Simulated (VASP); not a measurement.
## Y: single point with r2SCAN

Crystal: Y.

```
Y
1.0
     0.00000    2.44402    2.44402
     2.44402    0.00000    2.44402
     2.44402    2.44402    0.00000
Y
1
Direct
  0.00000 0.00000 0.00000
```

This isn't the form of Y at room conditions, which is hcp.

```json
{
 "Program": "VASP 6.6.1",
 "Task": "single point",
 "Functional": "r2SCAN",
 "Potentials or basis": "VASP PAW PBE potentials, release 64 (Y_sv)",
 "Cutoff": "520 eV",
 "k mesh": "17 × 17 × 17",
 "Occupations": "fermi-dirac, width 0.05 eV",
 "Spin": "collinear spin",
 "Starting moments": "[1.0] μB"
}
```

```json
{"Pressure": "6.0 GPa", "Net moment": "0.00 μB per cell", "Valence electrons inside the program's atomic spheres": "Y 9.59"}
```

Levels at points of the mesh, in eV from the Fermi level:
Spin up:
```tsv
k point	band 2	band 3	band 4	band 5	band 6	band 7	band 8	band 9
(0.00, 0.00, 0.00)	-22.85	-22.85	-22.85	-5.12	2.17	2.17	2.17	4.59
```
Spin down:
| k point | band 2 | band 3 | band 4 | band 5 | band 6 | band 7 | band 8 | band 9 |
| --- | --- | --- | --- | --- | --- | --- | --- | --- |
| (0.00, 0.00, 0.00) | -22.85 | -22.85 | -22.85 | -5.12 | 2.17 | 2.17 | 2.17 | 4.59 |

Wall time 6.3 min on 1 thread of AMD EPYC 9R45 96-Core Processor (Zen 5), with other jobs on the host, peak memory 0.26 GiB.

Caveat: the cell stands under pressure; the PAW data sets were made with another functional, which shifts forces and pressure a little.
